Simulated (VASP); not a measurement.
Write the native input for VASP 6.6.1 that does the following.

```
Task                   : single point
Functional             : PBE
Potentials or basis    : VASP PAW PBE potentials, release 64 (Zr_sv, Cl)
Cutoff                 : 500 eV
k mesh                 : 4 × 4 × 4
Occupations            : gaussian, width 0.2 eV
Spin                   : no spin polarisation
Dipole correction      : no
Further INCAR settings : ALGO = Normal; EDIFF = 1e-06; NBANDS = 36
```

The structure of Zr4Cl lies in POSCAR:

```
Zr4Cl
1.0
    2.8454325291      1.6428112366      5.0885411681
   -2.8454325291      1.6428112366      5.0885411681
    0.0000000000     -3.2856224732      5.0885411681
Zr Cl
4 1
Direct
    0.5000000000      0.5000000000      0.0000000000
    0.0000000000      0.5000000000      0.5000000000
    0.5000000000      0.0000000000      0.5000000000
    0.5000000000      0.5000000000      0.5000000000
    0.0000000000      0.0000000000      0.0000000000
```

The cell was generated, and may not be a known phase.

The input as run:

INCAR

```
SYSTEM = Zr4Cl
PREC = Accurate ; ENCUT = 500
EDIFF = 1E-6 ; ISMEAR = 0
SIGMA = 0.2 ; LREAL = .FALSE.
LASPH = .TRUE. ; NELM = 120
ALGO = Normal ; ISIF = 2
LWAVE = .FALSE. ; LCHARG = .FALSE.
GGA = PE ; NBANDS = 36
GGA_COMPAT = .FALSE.
```

KPOINTS

```
Automatic mesh
0
G
  4 4 4
  0 0 0
```

Potentials or basis: VASP PAW PBE potentials, release 64 (Zr_sv, Cl).

Launch:

```console
$ cat potpaw_PBE.64/Zr_sv/POTCAR potpaw_PBE.64/Cl/POTCAR > POTCAR
$ mpirun -np 1 vasp_std > vasp.out
```

It gave:

```yaml
Pressure: 0.5 GPa
Band_gap_on_the_k_mesh: zero (an odd number of electrons rules out a gap without spin polarisation)
```

It took 72 s on 1 thread of Intel(R) Xeon(R) Processor (Emerald Rapids), with other jobs on the host, peak memory 0.33 GiB.
